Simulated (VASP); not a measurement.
# Hf8HO16 (a cell with a defect) in VASP: notebook

Hf8HO16 (a cell with a defect) is run at these levels: LDA, r2SCAN, PBE; tasks: single point.

Program: VASP 6.6.1. These are calculated values, not measurements. Logs are shortened: lines on timing, memory, paths and dates and some standing lists are left out, and cuts for length are marked.

## (1) The cell of the first run

The cell holds a defect, 25 atoms: a = 7.471 Å, b = 6.784 Å, c = 7.336 Å, α = 63.75°, β = 65.72°, γ = 61.72°.

## (2) Single point, LDA

Contents of INCAR:

```
PREC = Accurate
ENCUT = 520
EDIFF = 1E-6
ISMEAR = -1
SIGMA = 0.01
LREAL = False
LASPH = True
NELM = 120
ALGO = Normal
ISIF = 2
LWAVE = False
LCHARG = True
LELF = True
LVHAR = True
NBANDS = 106
NELECT = 178.0
GGA_COMPAT = False
```

Contents of KPOINTS:

```
Automatic mesh
0
Gamma
  1 1 1
  0.25 0.25 0.25
```

Contents of POSCAR:

```
Hf8HO16
1.0
   -0.8929106200      5.2124939800      5.2775973300
    4.2687115500      0.0000000000      5.2725637200
    5.1616221700      5.2124939800     -0.0050336100
Hf O H
8 16 1
Direct
    0.4452267700      0.2707420800      0.0013510000
    0.9534609400      0.7765520100      0.5018905200
    0.0047286800      0.7767785600      0.9474627200
    0.5093786000      0.2810999700      0.4415365700
    0.0503706300      0.2366985700      0.4919556700
    0.5616811700      0.7354445400      0.9786211300
    0.4920499300      0.7263336200      0.5488064200
    1.0005828200      0.1938472900      0.0720337300
    0.1257480900      0.8479519600      0.6218459700
    0.6270444400      0.3458213600      0.1079170400
    0.1118611000      0.4103148200      0.1363494300
    0.6097152200      0.9193693800      0.6267523000
    0.3641583700      0.6614861100      0.8910148000
    0.8361929800      0.1898236600      0.4022439800
    0.3877490700      0.0862511300      0.3631529900
    0.8936149200      0.5806099600      0.8708188900
    0.3217629800      0.0565901500     -0.0183070800
    0.8013274700      0.5342994300      0.5417218800
    0.0359878200      0.1244881200      0.8077528600
    0.5338726300      0.6410185100      0.2934090800
    0.1952954500      0.4731518500      0.4547054700
    0.6979446900      0.9758829700      0.9449748300
    0.4537196500      0.3956601500      0.6868270100
    0.9177284100      0.8886962200      0.2007355600
    0.1475660500      0.9296262500      0.2905575300
```

Potentials or basis: VASP PAW LDA potentials, release 64 (Hf_pv, O, H).

Launch:

```bash
cat potpaw_LDA.64/Hf_pv/POTCAR potpaw_LDA.64/O/POTCAR potpaw_LDA.64/H/POTCAR > POTCAR
mpirun -np 1 vasp_std > vasp.out
```

OUTCAR:

```text
PREC = Accurate
   ENCUT = 520
   EDIFF = 1E-6
   ISMEAR = -1
   LREAL = False
   LASPH = True
   NELM = 120
   ISIF = 2
   NELECT = 178.0

 ion  position               nearest neighbor table
   1  0.445  0.271  0.001-  23 2.06  22 2.06  17 2.13  10 2.14  11 2.16  13 2.24  15 2.33   6 3.38
                             8 3.40   7 3.42   3 3.45   4 3.49   6 3.57   5 3.59
   2  0.953  0.777  0.502-  25 1.93  21 2.05  24 2.08   9 2.14  12 2.21  18 2.27  14 2.36  16 2.38
                             8 3.20   5 3.41   3 3.44   4 3.47   7 3.49   5 3.49   6 3.52
   3  0.005  0.777  0.947-  22 2.04  24 2.06   9 2.09  11 2.17  19 2.20  16 2.21  13 2.32   8 3.32
                             6 3.36   2 3.44   5 3.44   1 3.45   7 3.59   8 3.66
   4  0.509  0.281  0.442-  21 2.06  23 2.08  14 2.14  12 2.14  10 2.15  20 2.26  15 2.27   7 3.38
                             5 3.44   6 3.46   2 3.47   1 3.49   8 3.51   7 3.54
   5  0.050  0.237  0.492-  18 2.05  19 2.07  14 2.15  15 2.18  21 2.20   9 2.23  11 2.28   8 3.40
                             2 3.41   4 3.44   3 3.44   7 3.48   2 3.49   1 3.59
   6  0.562  0.735  0.979-  20 2.05  17 2.07  16 2.13  13 2.15  22 2.18  10 2.25  12 2.27   3 3.36
                             1 3.38   7 3.43   4 3.46   2 3.52   1 3.57   8 3.60   8 3.86
   7  0.492  0.726  0.549-  18 2.04  20 2.06  23 2.12  15 2.13  13 2.20  12 2.23   9 2.35   4 3.38
                             1 3.42   6 3.43   5 3.48   2 3.49   4 3.54   3 3.59
   8  0.001  0.194  0.072-  25 2.01  17 2.05  19 2.08  24 2.14  14 2.21  11 2.27  16 2.29  10 2.41
                             2 3.20   3 3.32   5 3.40   1 3.40   4 3.51   6 3.60   3 3.66   6 3.86
   9  0.126  0.848  0.622-   3 2.09   2 2.14   5 2.23   7 2.35
  10  0.627  0.346  0.108-   1 2.14   4 2.15   6 2.25   8 2.41
  11  0.112  0.410  0.136-   1 2.16   3 2.17   8 2.27   5 2.28
  12  0.610  0.919  0.627-   4 2.14   2 2.21   7 2.23   6 2.27
  13  0.364  0.661  0.891-   6 2.15   7 2.20   1 2.24   3 2.32
  14  0.836  0.190  0.402-   4 2.14   5 2.15   8 2.21   2 2.36
  15  0.388  0.086  0.363-   7 2.13   5 2.18   4 2.27   1 2.33
  16  0.894  0.581  0.871-   6 2.13   3 2.21   8 2.29   2 2.38
  17  0.322  0.057  0.982-   8 2.05   6 2.07   1 2.13
  18  0.801  0.534  0.542-   7 2.04   5 2.05   2 2.27
  19  0.036  0.124  0.808-   5 2.07   8 2.08   3 2.20
  20  0.534  0.641  0.293-   6 2.05   7 2.06   4 2.26
  21  0.195  0.473  0.455-   2 2.05   4 2.06   5 2.20
  22  0.698  0.976  0.945-   3 2.04   1 2.06   6 2.18
  23  0.454  0.396  0.687-   1 2.06   4 2.08   7 2.12
  24  0.918  0.889  0.201-   3 2.06   2 2.08   8 2.14
  25  0.148  0.930  0.291-   2 1.93   8 2.01

  LATTYP: Found a base centered monoclinic cell.
 ALAT       =    10.3232492488
 B/A-ratio  =     1.0098552993
 C/A-ratio  =     0.6571515129
 COS(beta)  =    -0.6284796796

  Lattice vectors:

 A1 = (  -5.1616221700,   5.2124939800,   0.0050336100)
 A2 = (  -5.1616221700,  -5.2124939800,   0.0050336100)
 A3 = (   4.2687115500,   0.0000000000,   5.2725637200)

Analysis of symmetry for initial positions (statically):
=====================================================================
 Subroutine PRICEL returns:
 Original cell was already a primitive cell.

 Routine SETGRP: Setting up the symmetry group for a
 base centered monoclinic supercell.

 Subroutine GETGRP returns: Found  1 space group operations
 (whereof  1 operations were pure point group operations)
 out of a pool of  4 trial point group operations.

The static configuration has the point symmetry C_1 .

Analysis of symmetry for dynamics (positions and initial velocities):
=====================================================================
 Subroutine PRICEL returns:
 Original cell was already a primitive cell.

 Routine SETGRP: Setting up the symmetry group for a
 base centered monoclinic supercell.

 Subroutine GETGRP returns: Found  1 space group operations
 (whereof  1 operations were pure point group operations)
 out of a pool of  4 trial point group operations.

The dynamic configuration has the point symmetry C_1 .

 Subroutine INISYM returns: Found  1 space group operations
 (whereof  1 operations are pure point group operations),
 and found     1 'primitive' translations

----------------------------------------------------------------------------------------

                                     Primitive cell

  volume of cell :     283.9399

  direct lattice vectors                    reciprocal lattice vectors
    -0.892910620  5.212493980  5.277597330    -0.096792351  0.095923372  0.078363895
     4.268711550  0.000000000  5.272563720     0.096977163 -0.095923372  0.111147536
     5.161622170  5.212493980 -0.005033610     0.096792351  0.095923372 -0.078363895

  length of vectors
     7.471306207  6.783938862  7.335697803     0.157197177  0.175953511  0.157197177

  position of ions in fractional coordinates (direct lattice)
     0.445226770  0.270742080  0.001351000
     0.953460940  0.776552010  0.501890520
     0.004728680  0.776778560  0.947462720
     0.509378600  0.281099970  0.441536570
     0.050370630  0.236698570  0.491955670
     0.561681170  0.735444540  0.978621130
[... 17 lines left out ...]
     0.917728410  0.888696220  0.200735560
     0.147566050  0.929626250  0.290557530

  ion indices of the primitive-cell ions
   primitive index   ion index
                 1           1
                 2           2
                 3           3
                 4           4
                 5           5
                 6           6
[... 17 lines left out ...]
                24          24
                25          25

----------------------------------------------------------------------------------------

 KPOINTS: Automatic mesh

Automatic generation of k-mesh.
 Grid dimensions read from file:
 generate k-points for:    1    1    1

 Generating k-lattice:

  Cartesian coordinates                     Fractional coordinates (reciprocal lattice)
    -0.096792351  0.095923372  0.078363895     1.000000000  0.000000000  0.000000000
     0.096977163 -0.095923372  0.111147536     0.000000000  1.000000000 -0.000000000
     0.096792351  0.095923372 -0.078363895     0.000000000 -0.000000000  1.000000000

  Length of vectors
     0.157197177  0.175953511  0.157197177

  Shift w.r.t. Gamma in fractional coordinates (k-lattice)
     0.250000000  0.250000000  0.250000000

 Subroutine IBZKPT returns following result:
 ===========================================

 Found      2 irreducible k-points:

 Following reciprocal coordinates:
            Coordinates               Weight
  0.250000  0.250000  0.250000      2.000000
 -0.000000 -0.250000 -0.000000      2.000000
   k-points           NKPTS =      2   k-points in BZ     NKDIM =      2   number of bands    NBANDS=    106
   number of dos      NEDOS =    301   number of ions     NIONS =     25
   total plane-waves  NPLWV = 156800
   dimension x,y,z NGX =    56 NGY =   50 NGZ =   56
   dimension x,y,z NGXF=   112 NGYF=  100 NGZF=  112
   ions per type =               8  16   1
   NGX,Y,Z   is equivalent  to a cutoff of  12.46, 12.25, 12.69 a.u.
   NGXF,Y,Z  is equivalent  to a cutoff of  24.92, 24.51, 25.38 a.u.
 SYSTEM =  unknown system
   PREC   = accura    normal or accurate (medium, high low for compatibility)
   ISTART =      0    job   : 0-new  1-cont  2-samecut
   ICHARG =      2    charge: 1-file 2-atom 10-const
   ISPIN  =      1    spin polarized calculation?
   LNONCOLLINEAR =      F non collinear calculations
   LSORBIT =      F    spin-orbit coupling
   LASPH  =      T    aspherical Exc in radial PAW
   ENCUT  =  520.0 eV  38.22 Ry    6.18 a.u.  13.89 12.61 13.64*2*pi/ulx,y,z
   NELM   =    120;   NELMIN=  2; NELMDL= -5     # of ELM steps
   EDIFF  = 0.1E-05   stopping-criterion for ELM
   LREAL  =      F    real-space projection
   EDIFFG = 0.1E-04   stopping-criterion for IOM
   NSW    =      0    number of steps for IOM
   IBRION =     -1    ionic relax: 0-MD 1-quasi-New 2-CG
   NFREE  =      0    steps in history (QN), initial steepest desc. (CG)
   ISIF   =      2    stress and relaxation
   ISYM   =      2    0-nonsym 1-usesym 2-fastsym
   POTIM  = 0.5000    time-step for ionic-motion
   TEBEG  =    0.0;   TEEND  =   0.0 temperature during run
   PSTRESS=    0.0 pullay stress
   NELECT =     178.0000    total number of electrons
   NUPDOWN=      -1.0000    fix difference up-down
   EMIN   =  10.00;   EMAX   =-10.00  energy-range for DOS
   EFERMI =   0.00;   METHOD = LEGACY
   ISMEAR =    -1;   SIGMA  =   0.01  broadening in eV -4-tet -1-fermi 0-gaus
   EFERMI_NEDOS =   21; number of points for ismear=-14 and -15
   IALGO  =     38    algorithm
   IMIX   =      4    mixing-type and parameters
     AMIX     =   0.40;   BMIX     =  1.00
     AMIX_MAG =   1.60;   BMIX_MAG =  1.00
  volume/ion in A,a.u.               =      11.36        76.64
  Fermi-wavevector in a.u.,A,eV,Ry     =   1.401112  2.647717 26.709781  1.963114
  Thomas-Fermi vector in A             =   2.524005
   LORBIT       =      0    0 simple, 1 ext, 2 COOP (PROOUT), +10 PAW based schemes
   GGA     = CA    functional components
   LHFCALC =     F    Hartree Fock is set to
   AEXX    =    0.0000 exact exchange contribution
   IVDW    =     0    specifies the selected vdW correction
   LEPSILON=     F    determine dielectric tensor
   LRPA    =     F    only Hartree local field effects (RPA)
 non-spin polarized calculation
  energy-cutoff  :      520.00
  volume of cell :      283.94
 maximum number of plane-waves:      7636
 NGX is ok and might be reduce to    56
   NGX = 27   NGY = 25   NGZ = 27

 number of electron     177.9999994 magnetization

 Free energy of the ion-electron system (eV)
  ---------------------------------------------------
  ext. energy  EPLUGINS =         0.00000000
  ---------------------------------------------------
  free energy    TOTEN  =      -261.75529284 eV

  energy without entropy =     -261.75529284  energy(sigma->0) =     -261.75529284

 E-fermi :   3.9809     XC(G=0): -11.8993

 val. band max:        3.6620249573   @ k =   0.2500   0.2500   0.2500
 cond. band min:       6.9490288902   @ k =  -0.0000  -0.2500  -0.0000
 fundamental gap:      3.2870039330
 Fermi energy:         3.9808563680

 k-point     1 :       0.2500    0.2500    0.2500
  band No.  band energies     occupation
      1     -26.7253      2.00000
      2     -26.7105      2.00000
      3     -26.6804      2.00000
      4     -26.6682      2.00000
      5     -26.6409      2.00000
      6     -26.6328      2.00000
[... 93 lines left out ...]
    100       8.3314      0.00000
    101       8.5028      0.00000

 k-point     2 :      -0.0000   -0.2500   -0.0000
  band No.  band energies     occupation
      1     -26.7149      2.00000
      2     -26.7090      2.00000
      3     -26.6837      2.00000
      4     -26.6704      2.00000
      5     -26.6527      2.00000
      6     -26.6337      2.00000
[... 93 lines left out ...]
    100       8.3457      0.00000
    101       8.5705      0.00000
 [bands above 101 left out]

------------------------ aborting loop because EDIFF is reached ----------------------------------------

  FORCE on cell =-STRESS in cart. coord.  units (eV):
  Direction    XX          YY          ZZ          XY          YZ          ZX
  --------------------------------------------------------------------------------------
  -------------------------------------------------------------------------------------
  Total      -16.7805962    -15.0464844    -20.5851818      0.0107499      2.4876777     -3.1324213
  in kB      -94.6872725    -84.9022614   -116.1552721      0.0606581     14.0371304    -17.6752023
  external PRESSURE =     -98.5816020 kB  Pullay stress =       0.0000000 kB

 VOLUME and BASIS-vectors are now :
 -----------------------------------------------------------------------------
  energy-cutoff  :      520.00
  volume of cell :      283.94
      direct lattice vectors                 reciprocal lattice vectors
    -0.892910620  5.212493980  5.277597330    -0.096792351  0.095923372  0.078363895
     4.268711550  0.000000000  5.272563720     0.096977163 -0.095923372  0.111147536
     5.161622170  5.212493980 -0.005033610     0.096792351  0.095923372 -0.078363895

 POSITION                                       TOTAL-FORCE (eV/Angst)
 -----------------------------------------------------------------------------------
      0.76515      2.32778      3.77723        -0.078754     -0.220311      0.010755
      5.05409      7.58601      9.12388        -0.119646     -0.219578     -0.141396
      8.20207      4.96329      4.11580         0.116339     -0.252586      0.093425
      3.02415      4.95664      4.16819        -0.023853      0.033918      0.259588
      3.50471      2.82687      1.51137         0.110714      0.117121      0.020658
      7.68914      8.02882      6.83708         0.112202      0.123851      0.130958
[... 17 lines left out ...]
      4.01026      5.82999      9.52810        -0.207271      0.361251      0.300004
      5.33629      2.28372      5.67885         0.054127     -0.008997     -0.003833
 -----------------------------------------------------------------------------------
    total drift:                               -0.000404     -0.000854     -0.000745

  FREE ENERGIE OF THE ION-ELECTRON SYSTEM (eV)
  ---------------------------------------------------
  free  energy   TOTEN  =      -261.7552928365 eV

  energy  without entropy=     -261.7552928365  energy(sigma->0) =     -261.75529284
```

Wall time 100 s (1 thread of Intel Xeon (Emerald Rapids), shared host); peak memory 0.33 GiB.

What came out:

| Property | Result |
| --- | --- |
| Free energy | -261.7553 eV |
| Largest force | 0.513 eV/Å |

Forces on the atoms (eV/Å):
```
Hf  -0.079 -0.220  0.011
Hf  -0.120 -0.220 -0.141
Hf   0.116 -0.253  0.093
Hf  -0.024  0.034  0.260
Hf   0.111  0.117  0.021
Hf   0.112  0.124  0.131
Hf  -0.081  0.058 -0.194
Hf  -0.151 -0.045 -0.061
O    0.152 -0.063 -0.015
O    0.265 -0.062 -0.088
O   -0.206  0.037 -0.018
O   -0.196 -0.010  0.015
O   -0.223  0.069  0.064
O   -0.121 -0.019 -0.016
O    0.223  0.055 -0.048
O    0.350 -0.031  0.043
O    0.114  0.213 -0.049
O   -0.016 -0.014  0.126
O   -0.033 -0.091 -0.085
O    0.005 -0.082 -0.043
O   -0.010 -0.078 -0.206
O    0.008  0.008 -0.223
O   -0.043  0.121  0.129
O   -0.207  0.361  0.300
H    0.054 -0.009 -0.004
```

Caveat: the k points lie up to 0.55 Å⁻¹ apart; the cell carries a net charge on a neutralising background, which shifts energy and pressure; the cell is charged against a uniform background, so pressure and absolute levels hang on convention; spin-orbit coupling is left out, which moves the levels of the heavy elements.

[end of part 1 of 3]
